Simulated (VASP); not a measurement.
# TiO2 (I4_1/amd) in VASP: notebook

TiO2 is run at these levels: PBE; tasks: single point.

Program: VASP 6.6.1. These are calculated values, not measurements. Logs are shortened: lines on timing, memory, paths and dates and some standing lists are left out, and cuts for length are marked.

## Step 1: The cell of the first run

The structure is tetragonal, space group I4_1/amd (No. 141). The conventional cell has a = 3.799 Å, b = 3.799 Å, c = 9.701 Å, α = 90.00°, β = 90.00°, γ = 90.00°. Within 2.6 Å of Ti (site symmetry -4m2) lie 6 O at 1.95 to 2.00 Å. O (site symmetry 2mm) has 3 Ti at 1.95 to 2.00 Å and 2 O at 2.47 Å within 2.6 Å.

## Step 2: Single point, PBE

INCAR reads:

```
SYSTEM = TiO2
PREC = Accurate ; ENCUT = 600
EDIFF = 1E-6 ; ISMEAR = 0
SIGMA = 0.02 ; LREAL = .False.
LASPH = .True. ; NELM = 120
ALGO = Normal ; ISIF = 2
LWAVE = .False. ; LCHARG = .False.
GGA = PE ; NBANDS = 33
GGA_COMPAT = .False.
```

KPOINTS reads:

```
regular mesh
0
Gamma
  10 10 10
  0 0 0
```

POSCAR reads:

```
TiO2
1.0
   -1.8994163961      1.8994163961      4.8502715319
    1.8994163961     -1.8994163961      4.8502715319
    1.8994163961      1.8994163961     -4.8502715319
Ti O
2 4
Direct
    0.0000000000      0.0000000000      0.0000000000
    0.7500000000      0.2500000000      0.5000000000
    0.2064557472      0.2064557472      0.0000000000
    0.9564557472      0.4564557472      0.5000000000
    0.5435442528      0.0435442528      0.5000000000
    0.7935442528      0.7935442528      0.0000000000
```

Potentials or basis: VASP PAW PBE potentials, release 64 (Ti_sv, O).

Launch:

```
$ cat potpaw_PBE.64/Ti_sv/POTCAR potpaw_PBE.64/O/POTCAR > POTCAR
$ mpirun -np 1 vasp_std > vasp.out
```

OUTCAR:

```text
SYSTEM = TiO2
   PREC = Accurate
   ENCUT = 600
   EDIFF = 1E-6
   ISMEAR = 0
   LREAL = .False.
   LASPH = .True.
   NELM = 120
   ISIF = 2
   GGA = PE

 ion  position               nearest neighbor table
   1  0.000  0.000  0.000-   5 1.95   4 1.95   5 1.95   4 1.95   3 2.00   6 2.00
   2  0.750  0.250  0.500-   6 1.95   3 1.95   6 1.95   3 1.95   4 2.00   5 2.00
   3  0.206  0.206  0.000-   2 1.95   2 1.95   1 2.00
   4  0.956  0.456  0.500-   1 1.95   1 1.95   2 2.00
   5  0.544  0.044  0.500-   1 1.95   1 1.95   2 2.00
   6  0.794  0.794  0.000-   2 1.95   2 1.95   1 2.00

  LATTYP: Found a body centered tetragonal cell.
 ALAT       =     3.7988327922
 C/A-ratio  =     2.5535588415

  Lattice vectors:

 A1 = (  -1.8994163961,   1.8994163961,   4.8502715319)
 A2 = (   1.8994163961,  -1.8994163961,   4.8502715319)
 A3 = (   1.8994163961,   1.8994163961,  -4.8502715319)

Analysis of symmetry for initial positions (statically):
=====================================================================
 Subroutine PRICEL returns:
 Original cell was already a primitive cell.

 Routine SETGRP: Setting up the symmetry group for a
 body centered tetragonal supercell.

 Subroutine GETGRP returns: Found 16 space group operations
 (whereof  8 operations were pure point group operations)
 out of a pool of 16 trial point group operations.

The static configuration has the point symmetry D_2d.
 The point group associated with its full space group is D_4h.

Analysis of symmetry for dynamics (positions and initial velocities):
=====================================================================
 Subroutine PRICEL returns:
 Original cell was already a primitive cell.

 Routine SETGRP: Setting up the symmetry group for a
 body centered tetragonal supercell.

 Subroutine GETGRP returns: Found 16 space group operations
 (whereof  8 operations were pure point group operations)
 out of a pool of 16 trial point group operations.

The dynamic configuration has the point symmetry D_2d.
 The point group associated with its full space group is D_4h.

 Subroutine INISYM returns: Found 16 space group operations
 (whereof  8 operations are pure point group operations),
 and found     1 'primitive' translations

----------------------------------------------------------------------------------------

                                     Primitive cell

  volume of cell :      69.9949

  direct lattice vectors                    reciprocal lattice vectors
    -1.899416396  1.899416396  4.850271532     0.000000000  0.263238751  0.103087012
     1.899416396 -1.899416396  4.850271532     0.263238751  0.000000000  0.103087012
     1.899416396  1.899416396 -4.850271532     0.263238751  0.263238751  0.000000000

  length of vectors
     5.544429567  5.544429567  5.544429567     0.282704036  0.282704036  0.372275812

  position of ions in fractional coordinates (direct lattice)
     0.000000000  0.000000000  0.000000000
     0.750000000  0.250000000  0.500000000
     0.206455747  0.206455747  0.000000000
     0.956455747  0.456455747  0.500000000
     0.543544253  0.043544253  0.500000000
     0.793544253  0.793544253  0.000000000

  ion indices of the primitive-cell ions
   primitive index   ion index
                 1           1
                 2           2
                 3           3
                 4           4
                 5           5
                 6           6

----------------------------------------------------------------------------------------

 KPOINTS: regular mesh

Automatic generation of k-mesh.
 Grid dimensions read from file:
 generate k-points for:   10   10   10

 Generating k-lattice:

  Cartesian coordinates                     Fractional coordinates (reciprocal lattice)
     0.000000000  0.026323875  0.010308701     0.100000000  0.000000000 -0.000000000
     0.026323875  0.000000000  0.010308701     0.000000000  0.100000000 -0.000000000
     0.026323875  0.026323875  0.000000000     0.000000000  0.000000000  0.100000000

  Length of vectors
     0.028270404  0.028270404  0.037227581

  Shift w.r.t. Gamma in fractional coordinates (k-lattice)
     0.000000000  0.000000000  0.000000000

 Subroutine IBZKPT returns following result:
 ===========================================

 Found    102 irreducible k-points:

 Following reciprocal coordinates:
            Coordinates               Weight
  0.000000  0.000000  0.000000      1.000000
  0.100000  0.000000 -0.000000      8.000000
  0.200000  0.000000 -0.000000      8.000000
  0.300000  0.000000 -0.000000      8.000000
  0.400000  0.000000 -0.000000      8.000000
  0.500000  0.000000  0.000000      4.000000
[... 16 lines left out ...]
  0.300000  0.300000 -0.000000      8.000000
  0.400000  0.300000 -0.000000     16.000000
 [... further k-points ...]
   k-points           NKPTS =    102   k-points in BZ     NKDIM =    102   number of bands    NBANDS=     33
   number of dos      NEDOS =    301   number of ions     NIONS =      6
   total plane-waves  NPLWV = 110592
   dimension x,y,z NGX =    48 NGY =   48 NGZ =   48
   dimension x,y,z NGXF=    96 NGYF=   96 NGZF=   96
   ions per type =               2   4
   NGX,Y,Z   is equivalent  to a cutoff of  14.39, 14.39, 14.39 a.u.
   NGXF,Y,Z  is equivalent  to a cutoff of  28.78, 28.78, 28.78 a.u.
 SYSTEM =  TiO2
   PREC   = accura    normal or accurate (medium, high low for compatibility)
   ISTART =      0    job   : 0-new  1-cont  2-samecut
   ICHARG =      2    charge: 1-file 2-atom 10-const
   ISPIN  =      1    spin polarized calculation?
   LNONCOLLINEAR =      F non collinear calculations
   LSORBIT =      F    spin-orbit coupling
   LASPH  =      T    aspherical Exc in radial PAW
   ENCUT  =  600.0 eV  44.10 Ry    6.64 a.u.  11.07 11.07 11.07*2*pi/ulx,y,z
   NELM   =    120;   NELMIN=  2; NELMDL= -5     # of ELM steps
   EDIFF  = 0.1E-05   stopping-criterion for ELM
   LREAL  =      F    real-space projection
   EDIFFG = 0.1E-04   stopping-criterion for IOM
   NSW    =      0    number of steps for IOM
   IBRION =     -1    ionic relax: 0-MD 1-quasi-New 2-CG
   NFREE  =      0    steps in history (QN), initial steepest desc. (CG)
   ISIF   =      2    stress and relaxation
   ISYM   =      2    0-nonsym 1-usesym 2-fastsym
   POTIM  = 0.5000    time-step for ionic-motion
   TEBEG  =    0.0;   TEEND  =   0.0 temperature during run
   PSTRESS=    0.0 pullay stress
   NELECT =      48.0000    total number of electrons
   NUPDOWN=      -1.0000    fix difference up-down
   EMIN   =  10.00;   EMAX   =-10.00  energy-range for DOS
   EFERMI =   0.00;   METHOD = LEGACY
   ISMEAR =     0;   SIGMA  =   0.02  broadening in eV -4-tet -1-fermi 0-gaus
   EFERMI_NEDOS =   21; number of points for ismear=-14 and -15
   IALGO  =     38    algorithm
   IMIX   =      4    mixing-type and parameters
     AMIX     =   0.40;   BMIX     =  1.00
     AMIX_MAG =   1.60;   BMIX_MAG =  1.00
  volume/ion in A,a.u.               =      11.67        78.72
  Fermi-wavevector in a.u.,A,eV,Ry     =   1.443665  2.728131 28.356837  2.084169
  Thomas-Fermi vector in A             =   2.562047
   LORBIT       =      0    0 simple, 1 ext, 2 COOP (PROOUT), +10 PAW based schemes
   GGA     = PE    functional components
   LHFCALC =     F    Hartree Fock is set to
   AEXX    =    0.0000 exact exchange contribution
   IVDW    =     0    specifies the selected vdW correction
   LEPSILON=     F    determine dielectric tensor
   LRPA    =     F    only Hartree local field effects (RPA)
 non-spin polarized calculation
 Gauss-broadening in eV      SIGMA  =   0.02
  energy-cutoff  :      600.00
  volume of cell :       69.99
 maximum number of plane-waves:      2363
 NGX is ok and might be reduce to    48

 number of electron      47.9999998 magnetization

 Free energy of the ion-electron system (eV)
  ---------------------------------------------------
  ext. energy  EPLUGINS =         0.00000000
  ---------------------------------------------------
  free energy    TOTEN  =       -53.87334387 eV

  energy without entropy =      -53.87334387  energy(sigma->0) =      -53.87334387

 E-fermi :   3.3664     XC(G=0): -10.5917

 val. band max:        3.1394913283   @ k =  -0.4000   0.4000   0.0000
 cond. band min:       5.2529564480   @ k =   0.0000   0.0000   0.0000
 fundamental gap:      2.1134651197
 Fermi energy:         3.3663545264

 k-point     1 :       0.0000    0.0000    0.0000
  band No.  band energies     occupation
      1     -53.3163      2.00000
      2     -53.2653      2.00000
      3     -29.7452      2.00000
      4     -29.5268      2.00000
      5     -29.5268      2.00000
      6     -29.4654      2.00000
[... 25 lines left out ...]
     32       8.2000      0.00000
     33       8.3432      0.00000

 k-point     2 :       0.1000    0.0000   -0.0000
  band No.  band energies     occupation
      1     -53.3152      2.00000
      2     -53.2660      2.00000
      3     -29.7425      2.00000
      4     -29.5385      2.00000
      5     -29.5276      2.00000
      6     -29.4704      2.00000
[... 25 lines left out ...]
     32       8.3754      0.00000
     33       8.6140      0.00000

 k-point     3 :       0.2000    0.0000   -0.0000
  band No.  band energies     occupation
      1     -53.3120      2.00000
      2     -53.2681      2.00000
      3     -29.7357      2.00000
      4     -29.5680      2.00000
      5     -29.5296      2.00000
      6     -29.4824      2.00000
[... 25 lines left out ...]
     32       8.7243      0.00000
     33       9.0218      0.00000

 k-point     4 :       0.3000    0.0000   -0.0000
  band No.  band energies     occupation
      1     -53.3076      2.00000
      2     -53.2712      2.00000
      3     -29.7273      2.00000
      4     -29.6037      2.00000
      5     -29.5317      2.00000
      6     -29.4941      2.00000
[... 673 lines left out ...]
     32       9.4118      0.00000
     33       9.7264      0.00000

 k-point    23 :       0.3000    0.3000   -0.0000
  band No.  band energies     occupation
      1     -53.2969      2.00000
      2     -53.2793      2.00000
      3     -29.7025      2.00000
      4     -29.6494      2.00000
      5     -29.5687      2.00000
      6     -29.5283      2.00000
[... 25 lines left out ...]
     32       9.4059      0.00000
     33      10.2303      0.00000

 k-point    24 :       0.4000    0.3000   -0.0000
  band No.  band energies     occupation
      1     -53.2936      2.00000
      2     -53.2815      2.00000
      3     -29.7048      2.00000
      4     -29.6690      2.00000
      5     -29.5706      2.00000
      6     -29.5428      2.00000
[... 25 lines left out ...]
     32       9.4156      0.00000
     33      10.2923      0.00000

 [... further k-points ...]

------------------------ aborting loop because EDIFF is reached ----------------------------------------

  FORCE on cell =-STRESS in cart. coord.  units (eV):
  Direction    XX          YY          ZZ          XY          YZ          ZX
  --------------------------------------------------------------------------------------
  -------------------------------------------------------------------------------------
  Total        0.1854952      0.1854952      0.2124259      0.0000000      0.0000000      0.0000000
  in kB        4.2459695      4.2459695      4.8624108      0.0000000      0.0000000      0.0000000
  external PRESSURE =       4.4514499 kB  Pullay stress =       0.0000000 kB

 VOLUME and BASIS-vectors are now :
 -----------------------------------------------------------------------------
  energy-cutoff  :      600.00
  volume of cell :       69.99
      direct lattice vectors                 reciprocal lattice vectors
    -1.899416396  1.899416396  4.850271532     0.000000000  0.263238751  0.103087012
     1.899416396 -1.899416396  4.850271532     0.263238751  0.000000000  0.103087012
     1.899416396  1.899416396 -4.850271532     0.263238751  0.263238751  0.000000000

 POSITION                                       TOTAL-FORCE (eV/Angst)
 -----------------------------------------------------------------------------------
      0.00000      0.00000      0.00000         0.000000      0.000000      0.000000
     -0.00000      1.89942      2.42514         0.000000      0.000000     -0.000000
      0.00000      0.00000      2.00273         0.000000      0.000000      0.017407
      0.00000      1.89942      4.42787        -0.000000     -0.000000      0.017407
     -0.00000      1.89942      0.42240        -0.000000     -0.000000     -0.017407
      0.00000      0.00000      7.69781        -0.000000     -0.000000     -0.017407
 -----------------------------------------------------------------------------------
    total drift:                                0.000000     -0.000000      0.000000

  FREE ENERGIE OF THE ION-ELECTRON SYSTEM (eV)
  ---------------------------------------------------
  free  energy   TOTEN  =       -53.8733438729 eV

  energy  without entropy=      -53.8733438729  energy(sigma->0) =      -53.87334387
```

Run time: 18 min. Hardware: 1 thread of Oxide Virtual Turin-like, shared host; peak memory 0.43 GiB.

What came out:

* Free energy: -53.8733 eV
* Pressure: 0.4 GPa
* Largest force: 0.017 eV/Å
* Band gap on the k mesh: 2.11 eV (least direct gap 2.41 eV)

Forces on the atoms (eV/Å):
```
Ti   0.000  0.000  0.000
Ti   0.000  0.000  0.000
O    0.000  0.000  0.017
O    0.000  0.000  0.017
O    0.000  0.000 -0.017
O    0.000  0.000 -0.017
```

Levels at points of the mesh, in eV from the valence-band top:
```tsv
k point	band 22	band 23	band 24	band 25	band 26	band 27
(0.00, 0.00, 0.00)	-0.78	-0.41	-0.41	2.11	2.78	3.97
(0.50, 0.00, 0.00)	-0.87	-0.84	-0.63	3.19	3.46	3.51
(0.50, 0.50, 0.00)	-1.97	-0.04	-0.04	3.21	3.21	3.69
(0.50, 0.50, 0.50)	-1.23	-0.09	-0.09	2.44	2.44	3.70
```

A k mesh can miss the band edges.

## Step 3: Single point, PBE

INCAR reads:

```
PREC = Accurate
ENCUT = 600
EDIFF = 1E-6
ISMEAR = 0
SIGMA = 0.02
LREAL = F
LASPH = T
NELM = 120
ALGO = Normal
ISIF = 2
LWAVE = F
LCHARG = T
GGA = PE
LELF = T
LVHAR = T
NBANDS = 33
GGA_COMPAT = F
```

KPOINTS reads:

```
regular mesh
0
Gamma
  10 10 10
```

POSCAR is that of step 2.

Potentials or basis: VASP PAW PBE potentials, release 64 (Ti_sv, O).

Launch:

```
$ cat potpaw_PBE.64/Ti_sv/POTCAR potpaw_PBE.64/O/POTCAR > POTCAR
$ mpirun -np 1 vasp_std > vasp.out
```

OUTCAR:

```text
PREC = Accurate
   ENCUT = 600
   EDIFF = 1E-6
   ISMEAR = 0
   LREAL = F
   LASPH = T
   NELM = 120
   ISIF = 2
   GGA = PE

 ion  position               nearest neighbor table
   1  0.000  0.000  0.000-   5 1.95   4 1.95   5 1.95   4 1.95   3 2.00   6 2.00
   2  0.750  0.250  0.500-   6 1.95   3 1.95   6 1.95   3 1.95   4 2.00   5 2.00
   3  0.206  0.206  0.000-   2 1.95   2 1.95   1 2.00
   4  0.956  0.456  0.500-   1 1.95   1 1.95   2 2.00
   5  0.544  0.044  0.500-   1 1.95   1 1.95   2 2.00
   6  0.794  0.794  0.000-   2 1.95   2 1.95   1 2.00

  LATTYP: Found a body centered tetragonal cell.
[... 1072 lines left out ...]
  -------------------------------------------------------------------------------------
  Total        0.1854952      0.1854952      0.2124259      0.0000000      0.0000000      0.0000000
  in kB        4.2459695      4.2459695      4.8624108      0.0000000      0.0000000      0.0000000
  external PRESSURE =       4.4514499 kB  Pullay stress =       0.0000000 kB

 VOLUME and BASIS-vectors are now :
 -----------------------------------------------------------------------------
  energy-cutoff  :      600.00
  volume of cell :       69.99
      direct lattice vectors                 reciprocal lattice vectors
    -1.899416396  1.899416396  4.850271532     0.000000000  0.263238751  0.103087012
     1.899416396 -1.899416396  4.850271532     0.263238751  0.000000000  0.103087012
     1.899416396  1.899416396 -4.850271532     0.263238751  0.263238751  0.000000000

 POSITION                                       TOTAL-FORCE (eV/Angst)
 -----------------------------------------------------------------------------------
      0.00000      0.00000      0.00000         0.000000      0.000000      0.000000
     -0.00000      1.89942      2.42514         0.000000      0.000000     -0.000000
      0.00000      0.00000      2.00273         0.000000      0.000000      0.017407
      0.00000      1.89942      4.42787        -0.000000     -0.000000      0.017407
     -0.00000      1.89942      0.42240        -0.000000     -0.000000     -0.017407
      0.00000      0.00000      7.69781        -0.000000     -0.000000     -0.017407
 -----------------------------------------------------------------------------------
    total drift:                                0.000000     -0.000000      0.000000

  FREE ENERGIE OF THE ION-ELECTRON SYSTEM (eV)
  ---------------------------------------------------
  free  energy   TOTEN  =       -53.8733438729 eV

  energy  without entropy=      -53.8733438729  energy(sigma->0) =      -53.87334387
```

OSZICAR:

```text
N       E                     dE             d eps       ncg     rms          rms(c)
DAV:   1     0.696451224973E+03    0.69645E+03   -0.26163E+04  6732   0.185E+03
DAV:   2     0.366895898198E+02   -0.65976E+03   -0.61241E+03  7368   0.534E+02
DAV:   3    -0.660190194157E+02   -0.10271E+03   -0.10056E+03  9189   0.198E+02
DAV:   4    -0.711401642770E+02   -0.51211E+01   -0.51100E+01 10425   0.433E+01
DAV:   5    -0.713304609192E+02   -0.19030E+00   -0.19026E+00  8692   0.648E+00    0.314E+01
DAV:   6    -0.541199328613E+02    0.17211E+02   -0.80320E+01  9493   0.882E+01    0.113E+01
DAV:   7    -0.541388477191E+02   -0.18915E-01   -0.15473E+01  8958   0.333E+01    0.918E+00
DAV:   8    -0.539736166890E+02    0.16523E+00   -0.53464E-01  8605   0.610E+00    0.666E+00
DAV:   9    -0.539592559981E+02    0.14361E-01   -0.10106E+00  9386   0.114E+01    0.278E+00
DAV:  10    -0.538882712092E+02    0.70985E-01   -0.52913E-01  9194   0.703E+00    0.103E+00
DAV:  11    -0.538743069871E+02    0.13964E-01   -0.55069E-02  8820   0.169E+00    0.511E-01
DAV:  12    -0.538738515730E+02    0.45541E-03   -0.95796E-03  8166   0.112E+00    0.187E-01
DAV:  13    -0.538733590263E+02    0.49255E-03   -0.12946E-03  9277   0.369E-01    0.378E-02
DAV:  14    -0.538733376590E+02    0.21367E-04   -0.19459E-04  8842   0.152E-01    0.192E-02
DAV:  15    -0.538733433507E+02   -0.56917E-05   -0.61493E-05  8391   0.549E-02    0.630E-03
DAV:  16    -0.538733438729E+02   -0.52216E-06   -0.25264E-06  6899   0.118E-02
   1 F= -.53873344E+02 E0= -.53873344E+02  d E =-.595699E-60
```

It took 18 min on 1 thread of Oxide Virtual Turin-like, shared host; peak memory 0.43 GiB.

What came out:

```yaml
Free_energy: -53.8733 eV
Pressure: 0.4 GPa
Largest_force: 0.017 eV/Å
Band_gap_on_the_k_mesh: 2.11 eV (least direct gap 2.41 eV)
```

Forces in eV/Å, atoms in the order of the input:
```
Ti   0.000  0.000  0.000
Ti   0.000  0.000  0.000
O    0.000  0.000  0.017
O    0.000  0.000  0.017
O    0.000  0.000 -0.017
O    0.000  0.000 -0.017
```

A k mesh can miss the band edges.
